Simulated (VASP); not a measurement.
# GaAs (Imm2) in VASP: notebook, part 2 of 2

VASP 6.6.1. Earlier steps stand in the parts before.

**3. Single point, PBE**

This run uses another cell than the first one, of 25.13 Å³/atom.

The input, INCAR:

```
PREC = Accurate ; ENCUT = 500
EDIFF = 1E-6 ; ISMEAR = 0
SIGMA = 0.01 ; LREAL = F
LASPH = T ; NELM = 120
ALGO = Normal ; ISIF = 2
LWAVE = F ; LCHARG = F
GGA = PE ; NBANDS = 26
GGA_COMPAT = F
```

The input, KPOINTS:

```
Automatic mesh
0
Gamma
  8 6 10
```

The input, POSCAR:

```
GaAs
1.0
    4.2143259635      0.0000000000      0.0000000000
    0.0000000000      5.9599570072      0.0000000000
    0.0000000000      0.0000000000      4.0021757983
Ga As
2 2
Direct
    0.0000000000      0.0026370218     -0.0000059500
    0.5000000000      0.5026370218      0.4999940500
    0.5000000000      0.2473629782     -0.0000059500
    0.0000000000      0.7473629782      0.4999940500
```

Potentials or basis: VASP PAW PBE potentials, release 64 (Ga_d, As).

The run is started by

```console
$ cat potpaw_PBE.64/Ga_d/POTCAR potpaw_PBE.64/As/POTCAR > POTCAR
$ mpirun -np 1 vasp_std > vasp.out
```

OUTCAR:

```text
PREC = Accurate
   ENCUT = 500
   EDIFF = 1E-6
   ISMEAR = 0
   LREAL = F
   LASPH = T
   NELM = 120
   ISIF = 2
   GGA = PE

 ion  position               nearest neighbor table
   1  0.000  0.003  1.000-   4 2.51   4 2.51   3 2.56   3 2.56
   2  0.500  0.503  0.500-   3 2.51   3 2.51   4 2.56   4 2.56
   3  0.500  0.247  1.000-   2 2.51   2 2.51   1 2.56   1 2.56
   4  0.000  0.747  0.500-   1 2.51   1 2.51   2 2.56   2 2.56

  LATTYP: Found a simple orthorhombic cell.
 ALAT       =     4.0021757983
 B/A-ratio  =     1.0530087072
 C/A-ratio  =     1.4891792134

  Lattice vectors:

 A1 = (   0.0000000000,   0.0000000000,   4.0021757983)
 A2 = (   4.2143259635,   0.0000000000,   0.0000000000)
 A3 = (   0.0000000000,   5.9599570072,   0.0000000000)

Analysis of symmetry for initial positions (statically):
=====================================================================
 Subroutine PRICEL returns following result:

  LATTYP: Found a body centered orthorhombic cell.
 ALAT       =     4.0021757983
 B/A-ratio  =     1.0530087072
[... 188 lines left out ...]
  ext. energy  EPLUGINS =         0.00000000
  ---------------------------------------------------
  free energy    TOTEN  =       -16.45193565 eV

  energy without entropy =      -16.45193563  energy(sigma->0) =      -16.45193564

 E-fermi :   3.1743     XC(G=0):  -9.1191

 val. band max:        3.1469111815   @ k =   0.1250   0.0000   0.0000
 cond. band min:       3.2005710954   @ k =   0.0000   0.0000   0.0000
 fundamental gap:      0.0536599139
 Fermi energy:         3.1743492077

 k-point     1 :       0.0000    0.0000    0.0000
  band No.  band energies     occupation
      1     -11.7371      2.00000
      2     -11.6653      2.00000
      3     -11.6594      2.00000
      4     -11.6581      2.00000
      5     -11.6293      2.00000
      6     -11.6233      2.00000
[... 685 lines left out ...]
     25       8.7886      0.00000
     26      10.0684      0.00000

 [... further k-points ...]
[... 5 lines left out ...]
  --------------------------------------------------------------------------------------
  -------------------------------------------------------------------------------------
  Total       -2.9901001     -2.4906422      0.0393585      0.0000000      0.0000000      0.0000000
  in kB      -47.6572418    -39.6967097      0.6273093      0.0000000      0.0000000      0.0000000
  external PRESSURE =     -28.9088807 kB  Pullay stress =       0.0000000 kB

 VOLUME and BASIS-vectors are now :
 -----------------------------------------------------------------------------
  energy-cutoff  :      500.00
  volume of cell :      100.52
      direct lattice vectors                 reciprocal lattice vectors
     4.214325964  0.000000000  0.000000000     0.237285869  0.000000000  0.000000000
     0.000000000  5.959957007  0.000000000     0.000000000  0.167786445  0.000000000
     0.000000000  0.000000000  4.002175798     0.000000000  0.000000000  0.249864087

 POSITION                                       TOTAL-FORCE (eV/Angst)
 -----------------------------------------------------------------------------------
      0.00000      0.01572      4.00215         0.000000      0.003259     -0.000000
      2.10716      2.99570      2.00106         0.000000      0.003259     -0.000000
      2.10716      1.47427      4.00215        -0.000000     -0.003259      0.000000
      0.00000      4.45425      2.00106        -0.000000     -0.003259      0.000000
 -----------------------------------------------------------------------------------
    total drift:                                0.000000      0.001947      0.000014

  FREE ENERGIE OF THE ION-ELECTRON SYSTEM (eV)
  ---------------------------------------------------
  free  energy   TOTEN  =       -16.4519356532 eV

  energy  without entropy=      -16.4519356284  energy(sigma->0) =      -16.45193564
```

OSZICAR:

```text
N       E                     dE             d eps       ncg     rms          rms(c)
DAV:   1     0.231130274812E+03    0.23113E+03   -0.16816E+04  6376   0.184E+03
DAV:   2     0.113278010510E+02   -0.21980E+03   -0.21149E+03  6776   0.413E+02
DAV:   3    -0.158539666505E+02   -0.27182E+02   -0.26875E+02  7862   0.118E+02
DAV:   4    -0.167164202728E+02   -0.86245E+00   -0.85994E+00  7096   0.218E+01
DAV:   5    -0.167349165648E+02   -0.18496E-01   -0.18476E-01  7830   0.307E+00    0.368E+00
DAV:   6    -0.164740320339E+02    0.26088E+00   -0.45901E-01  8804   0.870E+00    0.210E+00
DAV:   7    -0.164491972498E+02    0.24835E-01   -0.19720E-01  7190   0.222E+00    0.772E-01
DAV:   8    -0.164513198848E+02   -0.21226E-02   -0.32208E-02  7262   0.209E+00    0.129E-01
DAV:   9    -0.164516318738E+02   -0.31199E-03   -0.47397E-03  7534   0.103E+00    0.644E-02
DAV:  10    -0.164517822276E+02   -0.15035E-03   -0.54986E-04  7256   0.187E-01    0.320E-02
DAV:  11    -0.164519349589E+02   -0.15273E-03   -0.23212E-04  7674   0.726E-02    0.688E-03
DAV:  12    -0.164519356532E+02   -0.69430E-06   -0.87037E-06  7230   0.202E-02
   1 F= -.16451936E+02 E0= -.16451936E+02  d E =-.247718E-07
```

Run time: 3 min. Hardware: 1 thread of Intel Xeon 8259CL, shared host; peak memory 0.38 GiB.

Results:

```
Free energy            : -16.4519 eV
Pressure               : -2.9 GPa
Largest force          : 0.003 eV/Å
Band gap on the k mesh : 0.05 eV
```

Forces in eV/Å, atoms in the order of the input:
```
Ga   0.000  0.003  0.000
Ga   0.000  0.003  0.000
As   0.000 -0.003  0.000
As   0.000 -0.003  0.000
```

Stress tensor (GPa, compression positive):
```
-4.77  0.00  0.00
 0.00 -3.97  0.00
 0.00  0.00  0.06
```

Caveat: semilocal functionals underestimate gaps, and a narrow one can read as zero. A k mesh can miss the band edges.

**4. Single point, PBE**

This run uses another cell than the first one, of 25.13 Å³/atom.

The input, INCAR:

```
SYSTEM = GaAs
PREC = Accurate
ENCUT = 500
EDIFF = 1E-6
ISMEAR = 0
SIGMA = 0.01
LREAL = .FALSE.
LASPH = .TRUE.
NELM = 120
ALGO = Normal
ISIF = 2
LWAVE = .FALSE.
LCHARG = .FALSE.
GGA = PE
NBANDS = 26
GGA_COMPAT = .FALSE.
```

The input, KPOINTS:

```
regular mesh
0
G
  8 6 10
  0 0 0
```

POSCAR is that of step 3.

Potentials or basis: VASP PAW PBE potentials, release 64 (Ga_d, As).

The run is started by

```console
$ cat potpaw_PBE.64/Ga_d/POTCAR potpaw_PBE.64/As/POTCAR > POTCAR
$ mpirun -np 1 vasp_std > vasp.out
```

OUTCAR:

```text
SYSTEM = GaAs
   PREC = Accurate
   ENCUT = 500
   EDIFF = 1E-6
   ISMEAR = 0
   LREAL = .FALSE.
   LASPH = .TRUE.
   NELM = 120
   ISIF = 2
   GGA = PE

 ion  position               nearest neighbor table
   1  0.000  0.003  1.000-   4 2.51   4 2.51   3 2.56   3 2.56
   2  0.500  0.503  0.500-   3 2.51   3 2.51   4 2.56   4 2.56
   3  0.500  0.247  1.000-   2 2.51   2 2.51   1 2.56   1 2.56
   4  0.000  0.747  0.500-   1 2.51   1 2.51   2 2.56   2 2.56

  LATTYP: Found a simple orthorhombic cell.
 ALAT       =     4.0021757983
 B/A-ratio  =     1.0530087072
 C/A-ratio  =     1.4891792134

  Lattice vectors:

 A1 = (   0.0000000000,   0.0000000000,   4.0021757983)
 A2 = (   4.2143259635,   0.0000000000,   0.0000000000)
 A3 = (   0.0000000000,   5.9599570072,   0.0000000000)

Analysis of symmetry for initial positions (statically):
=====================================================================
 Subroutine PRICEL returns following result:

  LATTYP: Found a body centered orthorhombic cell.
 ALAT       =     4.0021757983
 B/A-ratio  =     1.0530087072
 C/A-ratio  =     1.4891792134

[... 186 lines left out ...]
  ext. energy  EPLUGINS =         0.00000000
  ---------------------------------------------------
  free energy    TOTEN  =       -16.45193565 eV

  energy without entropy =      -16.45193563  energy(sigma->0) =      -16.45193564

 E-fermi :   3.1743     XC(G=0):  -9.1191

 val. band max:        3.1469111815   @ k =   0.1250   0.0000   0.0000
 cond. band min:       3.2005710954   @ k =   0.0000   0.0000   0.0000
 fundamental gap:      0.0536599139
 Fermi energy:         3.1743492077

 k-point     1 :       0.0000    0.0000    0.0000
  band No.  band energies     occupation
      1     -11.7371      2.00000
      2     -11.6653      2.00000
      3     -11.6594      2.00000
      4     -11.6581      2.00000
      5     -11.6293      2.00000
      6     -11.6233      2.00000
[... 685 lines left out ...]
     25       8.7886      0.00000
     26      10.0684      0.00000

 [... further k-points ...]
[... 5 lines left out ...]
  --------------------------------------------------------------------------------------
  -------------------------------------------------------------------------------------
  Total       -2.9901001     -2.4906422      0.0393585      0.0000000      0.0000000      0.0000000
  in kB      -47.6572418    -39.6967097      0.6273093      0.0000000      0.0000000      0.0000000
  external PRESSURE =     -28.9088807 kB  Pullay stress =       0.0000000 kB

 VOLUME and BASIS-vectors are now :
 -----------------------------------------------------------------------------
  energy-cutoff  :      500.00
  volume of cell :      100.52
      direct lattice vectors                 reciprocal lattice vectors
     4.214325964  0.000000000  0.000000000     0.237285869  0.000000000  0.000000000
     0.000000000  5.959957007  0.000000000     0.000000000  0.167786445  0.000000000
     0.000000000  0.000000000  4.002175798     0.000000000  0.000000000  0.249864087

 POSITION                                       TOTAL-FORCE (eV/Angst)
 -----------------------------------------------------------------------------------
      0.00000      0.01572      4.00215         0.000000      0.003259     -0.000000
      2.10716      2.99570      2.00106         0.000000      0.003259     -0.000000
      2.10716      1.47427      4.00215        -0.000000     -0.003259      0.000000
      0.00000      4.45425      2.00106        -0.000000     -0.003259      0.000000
 -----------------------------------------------------------------------------------
    total drift:                                0.000000      0.001947      0.000014

  FREE ENERGIE OF THE ION-ELECTRON SYSTEM (eV)
  ---------------------------------------------------
  free  energy   TOTEN  =       -16.4519356532 eV

  energy  without entropy=      -16.4519356284  energy(sigma->0) =      -16.45193564
```

OSZICAR:

```text
N       E                     dE             d eps       ncg     rms          rms(c)
DAV:   1     0.231130274812E+03    0.23113E+03   -0.16816E+04  6376   0.184E+03
DAV:   2     0.113278010510E+02   -0.21980E+03   -0.21149E+03  6776   0.413E+02
DAV:   3    -0.158539666505E+02   -0.27182E+02   -0.26875E+02  7862   0.118E+02
DAV:   4    -0.167164202728E+02   -0.86245E+00   -0.85994E+00  7096   0.218E+01
DAV:   5    -0.167349165648E+02   -0.18496E-01   -0.18476E-01  7830   0.307E+00    0.368E+00
DAV:   6    -0.164740320339E+02    0.26088E+00   -0.45901E-01  8804   0.870E+00    0.210E+00
DAV:   7    -0.164491972498E+02    0.24835E-01   -0.19720E-01  7190   0.222E+00    0.772E-01
DAV:   8    -0.164513198848E+02   -0.21226E-02   -0.32208E-02  7262   0.209E+00    0.129E-01
DAV:   9    -0.164516318738E+02   -0.31199E-03   -0.47397E-03  7534   0.103E+00    0.644E-02
DAV:  10    -0.164517822276E+02   -0.15035E-03   -0.54986E-04  7256   0.187E-01    0.320E-02
DAV:  11    -0.164519349589E+02   -0.15273E-03   -0.23212E-04  7674   0.726E-02    0.688E-03
DAV:  12    -0.164519356532E+02   -0.69430E-06   -0.87037E-06  7230   0.202E-02
   1 F= -.16451936E+02 E0= -.16451936E+02  d E =-.247718E-07
```

Run time: 3.2 min. Hardware: 1 thread of Intel Xeon 8259CL, shared host; peak memory 0.38 GiB.

What came out:

| Quantity | Value |
| --- | --- |
| Free energy | -16.4519 eV |
| Pressure | -2.9 GPa |
| Largest force | 0.003 eV/Å |
| Band gap on the k mesh | 0.05 eV |

Forces on the atoms (eV/Å):
```
Ga   0.000  0.003  0.000
Ga   0.000  0.003  0.000
As   0.000 -0.003  0.000
As   0.000 -0.003  0.000
```

Caveat: semilocal functionals underestimate gaps, and a narrow one can read as zero. A k mesh can miss the band edges.
